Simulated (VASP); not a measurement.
# GaSb3: relaxation of cell and atoms with PBE

GaSb3:

```
Ga Sb
1.0
     3.29200    1.90064    3.46483
    -3.29200    1.90064    3.46483
     0.00000   -3.80128    3.46483
Ga Sb
1 3
Direct
  0.50000 0.50000 0.50000
  0.50000 0.50000 0.00000
  0.00000 0.50000 0.50000
  0.50000 0.00000 0.50000
```

The cell was generated, and may not be a known phase.

```json
{"Program": "VASP 6.6.1", "Task": "relaxation of cell and atoms", "Functional": "PBE", "Potentials or basis": "VASP PAW PBE potentials, release 64 (Ga_d, Sb)", "Cutoff": "500 eV", "k mesh": "4 × 4 × 4", "Occupations": "gaussian, width 0.2 eV", "Spin": "no spin polarisation", "Dipole correction": "no", "Further INCAR settings": "ALGO = Normal; EDIFF = 1e-07; IBRION = 2; EDIFFG = -0.08; NSW = 36; ISIF = 3"}
```

* Relaxed volume: 37.97 Å³/atom
* Relaxed cell: a = 5.737 Å, b = 5.737 Å, c = 5.737 Å, α = 66.38°, β = 66.38°, γ = 66.38°
* Space group after relaxing (to 0.1 Å): R-3m (No. 166)
* Energy gained by relaxing: 275.5 meV/atom
* Ionic steps: 8
* Pressure after relaxing: 0.1 GPa
* Band gap on the k mesh: zero (bands 14 and 15 overlap by 1.66 eV)

Stress tensor (GPa, compression positive):
```
 0.19  0.00  0.00
 0.00  0.19  0.00
 0.00  0.00 -0.03
```

The path:
| step | energy change (eV) | largest force (eV/Å) | pressure (GPa) | volume (Å³) |
| --- | --- | --- | --- | --- |
| 1 | 0.0000 | 0.0000 | 7.72 | 130.07 |
| 2 | -0.6927 | 0.0000 | -1.93 | 161.51 |
| 3 | -0.7052 | 0.0000 | -1.14 | 156.88 |
| 4 | -0.8992 | 0.0000 | -0.74 | 154.19 |
| 5 | -1.0833 | 0.0000 | 0.90 | 147.89 |
| 6 | -1.0827 | 0.0000 | 1.15 | 147.09 |
| 7 | -1.0987 | 0.0000 | -0.26 | 153.89 |
| 8 | -1.1018 | 0.0000 | 0.12 | 151.87 |

Final structure:
```yaml
crystal:
  lattice:
    - [3.14035, 1.81308, 4.44567]
    - [-3.14035, 1.81308, 4.44567]
    - [0.00000, -3.62616, 4.44567]
  atoms:
    - { symbol: Ga, position: [0.50000, 0.50000, 0.50000] }
    - { symbol: Sb, position: [0.50000, 0.50000, 0.00000] }
    - { symbol: Sb, position: [0.00000, 0.50000, 0.50000] }
    - { symbol: Sb, position: [0.50000, 0.00000, 0.50000] }
```

Levels at points of the mesh, in eV from the Fermi level:
```
           k point  band 12  band 13  band 14  band 15  band 16  band 17
(0.00, 0.00, 0.00)    -2.91    -2.20    -0.90    -0.90     2.66     4.02
(0.50, 0.00, 0.00)    -1.86    -0.09    -0.08     0.04     0.19     1.81
(0.50, 0.50, 0.00)    -0.10    -0.08     0.11     0.12     0.85     2.36
(0.50, 0.50, 0.50)    -2.54     0.70     0.70     2.43     2.64     2.64
```

It took 4 min on 1 thread of Intel(R) Xeon(R) Processor (Emerald Rapids) (shared host), peak memory 0.26 GiB.

Caveat: the volume moved by over 15 % at a fixed basis, so the end points are rough; spin-orbit coupling is left out, which moves the levels of the heavy elements.
